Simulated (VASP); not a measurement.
A run of VASP 6.6.1:

Contents of POSCAR:

```
SiC
1.0
    0.0489150000      2.1740000000      2.1740000000
    2.2229150000      0.0000000000      2.2229150000
    2.1740000000      2.1740000000      0.0489150000
Si C
1 1
Direct
    0.0000000000      0.0000000000      0.0000000000
    0.7500000000      0.7500000000      0.7500000000
```

Contents of INCAR.step1:

```
ALGO = Normal ; EDIFF = 1E-4
ENCUT = 520 ; GGA = PE
ISMEAR = 0 ; LASPH = T
LCHARG = F ; LREAL = F
LWAVE = T ; NBANDS = 11
NELM = 100 ; PREC = Accurate
SIGMA = 0.05
```

The input INCAR.step2:

```
ALGO = Normal ; EDIFF = 1E-6
ENCUT = 520 ; ISIF = 2
ISMEAR = 0 ; ISTART = 1
LASPH = T ; LCHARG = F
LMIXTAU = T ; LREAL = F
LWAVE = F ; METAGGA = R2SCAN
NBANDS = 11 ; NELM = 100
PREC = Accurate ; SIGMA = 0.05
```

KPOINTS

```
k-points
0
Gamma
  12 12 12
```

Potentials or basis: VASP PAW PBE potentials, release 64 (Si, C).

Command:

```bash
$ cat potpaw_PBE.64/Si/POTCAR potpaw_PBE.64/C/POTCAR > POTCAR
$ cp INCAR.step1 INCAR
$ mpirun -np 1 vasp_std > vasp.out
$ cp INCAR.step2 INCAR
$ mpirun -np 1 vasp_std > vasp.out
```

Hardware: 1 thread of AMD EPYC 7R43 64-Core Processor (Zen 3) (shared host).

Question: How long does it take, and how much memory?

Answer: Run time: 5.8 min on 1 thread of AMD EPYC 7R43 64-Core Processor (Zen 3), with other jobs on the host, peak memory 0.15 GiB. Counts: k points 280.
